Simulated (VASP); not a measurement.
# ZrPd2Se5 (P-3m1) in VASP: a series of runs

The runs below take ZrPd2Se5 through single point, with PBE.

Everything below comes from runs of VASP 6.6.1. Logs are shortened: lines on timing, memory, paths and dates and some standing lists are left out, and cuts for length are marked.

### Step 1. The cell of the first run

Symmetry: P-3m1, No. 164, trigonal system. Conventional cell: a = 3.781 Å, b = 3.781 Å, c = 15.345 Å, α = 90.00°, β = 90.00°, γ = 120.00°. Within 3.6 Å of Zr (site symmetry -3m) lie 6 Se at 2.70 Å. Pd (site symmetry 3m) has 6 Se at 2.49 to 2.73 Å within 3.3 Å. Se (site symmetry 3m) has 3 Pd at 2.49 Å within 3.3 Å. Within 3.6 Å of Se (site symmetry -3m) lie 6 Pd at 2.73 Å and 6 Se at 3.57 Å. Se (site symmetry 3m) has 3 Zr at 2.70 Å within 3.6 Å.

### Step 2. Single point, PBE

INCAR reads:

```
SYSTEM = ZrPd2Se5
PREC = Accurate
ENCUT = 520
EDIFF = 1E-7
ISMEAR = 0
SIGMA = 0.15
LREAL = .False.
LASPH = .True.
NELM = 100
ALGO = Normal
ISIF = 2
LWAVE = .False.
LCHARG = .False.
GGA = PE
NBANDS = 41
```

KPOINTS reads:

```
Automatic mesh
0
Gamma
  4 4 1
  0 0 0
```

POSCAR reads:

```
ZrPd2Se5
1.0
    3.7813798689      0.0000000000      0.0000000000
   -1.8906899345      3.2747710279      0.0000000000
    0.0000000000      0.0000000000     15.3447879610
Zr Pd Se
1 2 5
Direct
    0.0000000000      0.0000000000      0.0000000000
    0.3333333333      0.6666666667      0.3933180755
    0.6666666667      0.3333333333      0.6066819245
    0.6666666667      0.3333333333      0.3155888836
    0.3333333333      0.6666666667      0.6844111164
    0.0000000000      0.0000000000      0.5000000000
    0.3333333333      0.6666666667      0.1037962590
    0.6666666667      0.3333333333      0.8962037410
```

Potentials or basis: VASP PAW PBE potentials, release 64 (Zr_sv, Pd, Se).

Command:

```
$ cat potpaw_PBE.64/Zr_sv/POTCAR potpaw_PBE.64/Pd/POTCAR potpaw_PBE.64/Se/POTCAR > POTCAR
$ mpirun -np 1 vasp_std > vasp.out
```

OUTCAR:

```text
SYSTEM = ZrPd2Se5
   PREC = Accurate
   ENCUT = 520
   EDIFF = 1E-7
   ISMEAR = 0
   LREAL = .False.
   LASPH = .True.
   NELM = 100
   ISIF = 2
   GGA = PE

 ion  position               nearest neighbor table
   1  0.000  0.000  0.000-   7 2.70   8 2.70   8 2.70   7 2.70   8 2.70   7 2.70
   2  0.333  0.667  0.393-   4 2.49   4 2.49   4 2.49   6 2.73   6 2.73   6 2.73
   3  0.667  0.333  0.607-   5 2.49   5 2.49   5 2.49   6 2.73   6 2.73   6 2.73
   4  0.667  0.333  0.316-   2 2.49   2 2.49   2 2.49
   5  0.333  0.667  0.684-   3 2.49   3 2.49   3 2.49
   6  0.000  0.000  0.500-   2 2.73   3 2.73   3 2.73   2 2.73   3 2.73   2 2.73
   7  0.333  0.667  0.104-   1 2.70   1 2.70   1 2.70
   8  0.667  0.333  0.896-   1 2.70   1 2.70   1 2.70

  LATTYP: Found a hexagonal cell.
 ALAT       =     3.7813798689
 C/A-ratio  =     4.0579863682

  Lattice vectors:

 A1 = (   3.7813798689,   0.0000000000,   0.0000000000)
 A2 = (  -1.8906899345,   3.2747710279,   0.0000000000)
 A3 = (   0.0000000000,   0.0000000000,  15.3447879610)

Analysis of symmetry for initial positions (statically):
=====================================================================
 Subroutine PRICEL returns:
 Original cell was already a primitive cell.

 Routine SETGRP: Setting up the symmetry group for a
 hexagonal supercell.

 Subroutine GETGRP returns: Found 12 space group operations
 (whereof 12 operations were pure point group operations)
 out of a pool of 24 trial point group operations.

The static configuration has the point symmetry D_3d.

Analysis of symmetry for dynamics (positions and initial velocities):
=====================================================================
 Subroutine PRICEL returns:
 Original cell was already a primitive cell.

 Routine SETGRP: Setting up the symmetry group for a
 hexagonal supercell.

 Subroutine GETGRP returns: Found 12 space group operations
 (whereof 12 operations were pure point group operations)
 out of a pool of 24 trial point group operations.

The dynamic configuration has the point symmetry D_3d.

 Subroutine INISYM returns: Found 12 space group operations
 (whereof 12 operations are pure point group operations),
 and found     1 'primitive' translations

----------------------------------------------------------------------------------------

                                     Primitive cell

  volume of cell :     190.0169

  direct lattice vectors                    reciprocal lattice vectors
     3.781379869  0.000000000  0.000000000     0.264453727  0.152682431  0.000000000
    -1.890689934  3.274771028  0.000000000     0.000000000  0.305364861  0.000000000
     0.000000000  0.000000000 15.344787961     0.000000000  0.000000000  0.065168708

  length of vectors
     3.781379869  3.781379869 15.344787961     0.305364861  0.305364861  0.065168708

  position of ions in fractional coordinates (direct lattice)
     0.000000000  0.000000000  0.000000000
     0.333333333  0.666666667  0.393318075
     0.666666667  0.333333333  0.606681925
     0.666666667  0.333333333  0.315588884
     0.333333333  0.666666667  0.684411116
     0.000000000  0.000000000  0.500000000
     0.333333333  0.666666667  0.103796259
     0.666666667  0.333333333  0.896203741

  ion indices of the primitive-cell ions
   primitive index   ion index
                 1           1
                 2           2
                 3           3
                 4           4
                 5           5
                 6           6
                 7           7
                 8           8

----------------------------------------------------------------------------------------

 KPOINTS: Automatic mesh

Automatic generation of k-mesh.
 Grid dimensions read from file:
 generate k-points for:    4    4    1

 Generating k-lattice:

  Cartesian coordinates                     Fractional coordinates (reciprocal lattice)
     0.066113432  0.038170608  0.000000000     0.250000000  0.000000000  0.000000000
     0.000000000  0.076341215  0.000000000     0.000000000  0.250000000  0.000000000
     0.000000000  0.000000000  0.065168708     0.000000000  0.000000000  1.000000000

  Length of vectors
     0.076341215  0.076341215  0.065168708

  Shift w.r.t. Gamma in fractional coordinates (k-lattice)
     0.000000000  0.000000000  0.000000000

 Subroutine IBZKPT returns following result:
 ===========================================

 Found      4 irreducible k-points:

 Following reciprocal coordinates:
            Coordinates               Weight
  0.000000  0.000000  0.000000      1.000000
  0.250000  0.000000  0.000000      6.000000
  0.500000  0.000000  0.000000      3.000000
  0.250000  0.250000  0.000000      6.000000
   k-points           NKPTS =      4   k-points in BZ     NKDIM =      4   number of bands    NBANDS=     41
   number of dos      NEDOS =    301   number of ions     NIONS =      8
   total plane-waves  NPLWV =  94080
   dimension x,y,z NGX =    28 NGY =   28 NGZ =  120
   dimension x,y,z NGXF=    56 NGYF=   56 NGZF=  240
   ions per type =               1   2   5
   NGX,Y,Z   is equivalent  to a cutoff of  12.31, 12.31, 13.00 a.u.
   NGXF,Y,Z  is equivalent  to a cutoff of  24.62, 24.62, 26.00 a.u.
 SYSTEM =  ZrPd2Se5
   PREC   = accura    normal or accurate (medium, high low for compatibility)
   ISTART =      0    job   : 0-new  1-cont  2-samecut
   ICHARG =      2    charge: 1-file 2-atom 10-const
   ISPIN  =      1    spin polarized calculation?
   LNONCOLLINEAR =      F non collinear calculations
   LSORBIT =      F    spin-orbit coupling
   LASPH  =      T    aspherical Exc in radial PAW
   ENCUT  =  520.0 eV  38.22 Ry    6.18 a.u.   7.03  7.03 28.53*2*pi/ulx,y,z
   NELM   =    100;   NELMIN=  2; NELMDL= -5     # of ELM steps
   EDIFF  = 0.1E-06   stopping-criterion for ELM
   LREAL  =      F    real-space projection
   EDIFFG = 0.1E-05   stopping-criterion for IOM
   NSW    =      0    number of steps for IOM
   IBRION =     -1    ionic relax: 0-MD 1-quasi-New 2-CG
   NFREE  =      0    steps in history (QN), initial steepest desc. (CG)
   ISIF   =      2    stress and relaxation
   ISYM   =      2    0-nonsym 1-usesym 2-fastsym
   POTIM  = 0.5000    time-step for ionic-motion
   TEBEG  =    0.0;   TEEND  =   0.0 temperature during run
   PSTRESS=    0.0 pullay stress
   NELECT =      62.0000    total number of electrons
   NUPDOWN=      -1.0000    fix difference up-down
   EMIN   =  10.00;   EMAX   =-10.00  energy-range for DOS
   EFERMI =   0.00;   METHOD = LEGACY
   ISMEAR =     0;   SIGMA  =   0.15  broadening in eV -4-tet -1-fermi 0-gaus
   EFERMI_NEDOS =   21; number of points for ismear=-14 and -15
   IALGO  =     38    algorithm
   IMIX   =      4    mixing-type and parameters
     AMIX     =   0.40;   BMIX     =  1.00
     AMIX_MAG =   1.60;   BMIX_MAG =  1.00
  volume/ion in A,a.u.               =      23.75       160.29
  Fermi-wavevector in a.u.,A,eV,Ry     =   1.127045  2.129807 17.282541  1.270231
  Thomas-Fermi vector in A             =   2.263730
   LORBIT       =      0    0 simple, 1 ext, 2 COOP (PROOUT), +10 PAW based schemes
   GGA     = PE    functional components
   LHFCALC =     F    Hartree Fock is set to
   AEXX    =    0.0000 exact exchange contribution
   IVDW    =     0    specifies the selected vdW correction
   LEPSILON=     F    determine dielectric tensor
   LRPA    =     F    only Hartree local field effects (RPA)
 non-spin polarized calculation
 Gauss-broadening in eV      SIGMA  =   0.15
  energy-cutoff  :      520.00
  volume of cell :      190.02
 maximum number of plane-waves:      5136
   NGX = 15   NGY = 15   NGZ = 57

 number of electron      61.9999998 magnetization

 Free energy of the ion-electron system (eV)
  ---------------------------------------------------
  ext. energy  EPLUGINS =         0.00000000
  ---------------------------------------------------
  free energy    TOTEN  =       -41.20047856 eV

  energy without entropy =      -41.11569342  energy(sigma->0) =      -41.15808599

 E-fermi :   4.4825     XC(G=0):  -9.7487

 val. band max:        4.4557470215   @ k =   0.2500   0.0000   0.0000
 cond. band min:       4.5394884053   @ k =   0.2500   0.2500   0.0000
 fundamental gap:      0.0837413838
 Fermi energy:         4.4825060302

 k-point     1 :       0.0000    0.0000    0.0000
  band No.  band energies     occupation
      1     -45.2878      2.00000
      2     -23.3282      2.00000
      3     -23.2138      2.00000
      4     -23.2138      2.00000
      5      -9.5456      2.00000
      6      -8.9250      2.00000
[... 33 lines left out ...]
     40       8.6798      0.00000
     41       9.1723      0.00000

 k-point     2 :       0.2500    0.0000    0.0000
  band No.  band energies     occupation
      1     -45.2816      2.00000
      2     -23.3107      2.00000
      3     -23.3023      2.00000
      4     -23.2340      2.00000
      5      -9.0602      2.00000
      6      -8.6252      2.00000
[... 33 lines left out ...]
     40       9.5132      0.00000
     41      10.5335      0.00000

 k-point     3 :       0.5000    0.0000    0.0000
  band No.  band energies     occupation
      1     -45.2754      2.00000
      2     -23.3976      2.00000
      3     -23.2840      2.00000
      4     -23.2540      2.00000
      5      -8.3016      2.00000
      6      -8.2953      2.00000
[... 33 lines left out ...]
     40       9.3893      0.00000
     41       9.5305      0.00000

 k-point     4 :       0.2500    0.2500    0.0000
  band No.  band energies     occupation
      1     -45.2754      2.00000
      2     -23.3617      2.00000
      3     -23.2924      2.00000
      4     -23.2824      2.00000
      5      -8.4364      2.00000
      6      -8.2996      2.00000
[... 33 lines left out ...]
     40      10.1422      0.00000
     41      10.3899      0.00000

------------------------ aborting loop because EDIFF is reached ----------------------------------------

  FORCE on cell =-STRESS in cart. coord.  units (eV):
  Direction    XX          YY          ZZ          XY          YZ          ZX
  --------------------------------------------------------------------------------------
  -------------------------------------------------------------------------------------
  Total        0.2399994      0.2399994      0.1873615     -0.0000000     -0.0000000      0.0000000
  in kB        2.0236181      2.0236181      1.5797883     -0.0000000     -0.0000000      0.0000000
  external PRESSURE =       1.8756748 kB  Pullay stress =       0.0000000 kB

 VOLUME and BASIS-vectors are now :
 -----------------------------------------------------------------------------
  energy-cutoff  :      520.00
  volume of cell :      190.02
      direct lattice vectors                 reciprocal lattice vectors
     3.781379869  0.000000000  0.000000000     0.264453727  0.152682431  0.000000000
    -1.890689934  3.274771028  0.000000000     0.000000000  0.305364861  0.000000000
     0.000000000  0.000000000 15.344787961     0.000000000  0.000000000  0.065168708

 POSITION                                       TOTAL-FORCE (eV/Angst)
 -----------------------------------------------------------------------------------
      0.00000      0.00000      0.00000        -0.000000      0.000000     -0.000000
     -0.00000      2.18318      6.03538         0.000000      0.000000      0.041119
      1.89069      1.09159      9.30941        -0.000000     -0.000000     -0.041119
      1.89069      1.09159      4.84264         0.000000      0.000000     -0.028913
     -0.00000      2.18318     10.50214        -0.000000     -0.000000      0.028913
      0.00000      0.00000      7.67239        -0.000000      0.000000     -0.000000
     -0.00000      2.18318      1.59273        -0.000000     -0.000000     -0.008932
      1.89069      1.09159     13.75206         0.000000      0.000000      0.008932
 -----------------------------------------------------------------------------------
    total drift:                                0.000000      0.000000     -0.000000

  FREE ENERGIE OF THE ION-ELECTRON SYSTEM (eV)
  ---------------------------------------------------
  free  energy   TOTEN  =       -41.2004785577 eV

  energy  without entropy=      -41.1156934198  energy(sigma->0) =      -41.15808599
```

It took 35 s on 1 thread of Intel Xeon 6975P-C (Granite Rapids), shared host; peak memory 0.29 GiB.

What came out:

```yaml
Free_energy: -41.2005 eV
Pressure: 0.2 GPa
Largest_force: 0.041 eV/Å
Band_gap_on_the_k_mesh: zero (bands 31 and 32 overlap by 0.87 eV)
```

Forces on the atoms (eV/Å):
```
Zr   0.000  0.000  0.000
Pd   0.000  0.000  0.041
Pd   0.000  0.000 -0.041
Se   0.000  0.000 -0.029
Se   0.000  0.000  0.029
Se   0.000  0.000  0.000
Se   0.000  0.000 -0.009
Se   0.000  0.000  0.009
```

Caveat: the k points lie up to 0.48 Å⁻¹ apart, too coarse for converged energies and pressures of a metal; this functional lacks dispersion, which binds layers or chains, so the pressure and a relaxed spacing across them are unreliable.

### Step 3. Single point, PBE

This run uses another cell than the first one, of 24.17 Å³/atom.

INCAR reads:

```
ALGO = Normal ; EDIFF = 1E-6
ENCUT = 520 ; GGA = PE
ISIF = 2 ; ISMEAR = 0
LASPH = True ; LCHARG = True
LELF = True ; LREAL = False
LVHAR = True ; LWAVE = False
NBANDS = 41 ; NELM = 60
PREC = Accurate ; SIGMA = 0.2
```

KPOINTS reads:

```
k-points
0
Gamma
  6 6 2
```

POSCAR reads:

```
ZrPd2Se5
1.0
    3.7650332707      0.0000000000      0.0000000000
   -1.8825166354      3.2606144585      0.0000000000
    0.0000000000      0.0000000000     15.7487898380
Zr Pd Se
1 2 5
Direct
    0.0000000000      0.0000000000      0.0000000000
    0.3333333333      0.6666666667      0.3959477440
    0.6666666667      0.3333333333      0.6040522560
    0.6666666667      0.3333333333      0.3188063934
    0.3333333333      0.6666666667      0.6811936066
    1.0000000000      0.0000000000      0.5000000000
    0.3333333333      0.6666666667      0.1016009266
    0.6666666667      0.3333333333      0.8983990734
```

Potentials or basis: VASP PAW PBE potentials, release 64 (Zr_sv, Pd, Se).

Command:

```
$ cat potpaw_PBE.64/Zr_sv/POTCAR potpaw_PBE.64/Pd/POTCAR potpaw_PBE.64/Se/POTCAR > POTCAR
$ mpirun -np 1 vasp_std > vasp.out
```

It took 75 s on 1 thread of Intel Xeon 6975P-C (Granite Rapids), shared host; peak memory 0.36 GiB.

The run converged. Its results:

```yaml
Free_energy: -41.4567 eV
Pressure: 0.0 GPa
Largest_force: 0.041 eV/Å
Band_gap_on_the_k_mesh: zero (bands 31 and 32 overlap by 0.98 eV)
```

Forces on the atoms (eV/Å):
```
Zr   0.000  0.000  0.000
Pd   0.000  0.000  0.041
Pd   0.000  0.000 -0.041
Se   0.000  0.000 -0.025
Se   0.000  0.000  0.025
Se   0.000  0.000  0.000
Se   0.000  0.000  0.012
Se   0.000  0.000 -0.012
```

Stress tensor (GPa, compression positive):
```
 0.08  0.00  0.00
 0.00  0.08  0.00
 0.00  0.00 -0.02
```

Levels at points of the mesh, in eV from the Fermi level:
| k point | band 27 | band 28 | band 29 | band 30 | band 31 | band 32 | band 33 | band 34 | band 35 | band 36 |
| --- | --- | --- | --- | --- | --- | --- | --- | --- | --- | --- |
| (0.00, 0.00, 0.00) | -0.47 | -0.18 | -0.18 | -0.01 | 0.95 | 0.95 | 1.18 | 1.18 | 1.51 | 2.06 |
| (0.50, 0.00, 0.00) | -1.84 | -1.75 | -1.44 | -1.23 | -0.63 | 0.04 | 0.24 | 1.75 | 1.92 | 2.48 |
| (0.00, 0.00, 0.50) | -0.47 | -0.41 | -0.18 | -0.18 | 0.95 | 0.95 | 1.18 | 1.18 | 1.56 | 2.06 |
| (0.50, 0.00, 0.50) | -1.85 | -1.75 | -1.49 | -1.23 | -0.57 | 0.05 | 0.21 | 1.73 | 1.92 | 2.48 |

Caveat: this functional lacks dispersion, which binds layers or chains, so the pressure and a relaxed spacing across them are unreliable.

The gap in the log of VASP goes by the Fermi energy; the results here count the filled bands.